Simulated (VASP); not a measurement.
The system is P.

```
CELL_PARAMETERS angstrom
2.42469 0.00000 0.00000
0.00000 2.43854 0.00000
-0.02031 0.00000 4.85243
ATOMIC_POSITIONS crystal
P 0.00000 0.00000 0.25057
P 0.00000 0.00000 0.74943
```

This isn't the form of P at room conditions, which is orthorhombic.

Base run:

| Quantity | Value |
| --- | --- |
| Program | VASP 6.6.1 |
| Functional | PBE |
| Potentials or basis | VASP PAW PBE potentials, release 64 (P) |
| Cutoff | 520 eV |
| k mesh | 18 × 18 × 10 |
| Occupations | fermi-dirac, width 0.3 eV |
| Spin | no spin polarisation |

Its results: band gap on the k mesh zero (bands 5 and 6 overlap by 10.12 eV); pressure 2.7 GPa; largest force 0.012 eV/Å.

Task: The run is repeated on the same cell with these changes: occupations from fermi-dirac, width 0.3 eV to fermi-dirac, width 0.1 eV. What comes out?

Result: Band gap on the k mesh zero (bands 5 and 6 overlap by 10.12 eV); pressure 2.3 GPa; largest force 0.007 eV/Å.

Caveats: so wide a smearing shifts energies and pressures (at least some runs).

Of two timed runs behind this (PBE single point; inputs of 2 atoms), the shorter needed 86 s of wall time and the longer 88 s, on one MPI rank of Intel Xeon 6975P-C (Granite Rapids). Launch command: `mpirun -np 1 vasp_std > vasp.out`. The hosts were shared, so the times are rough.
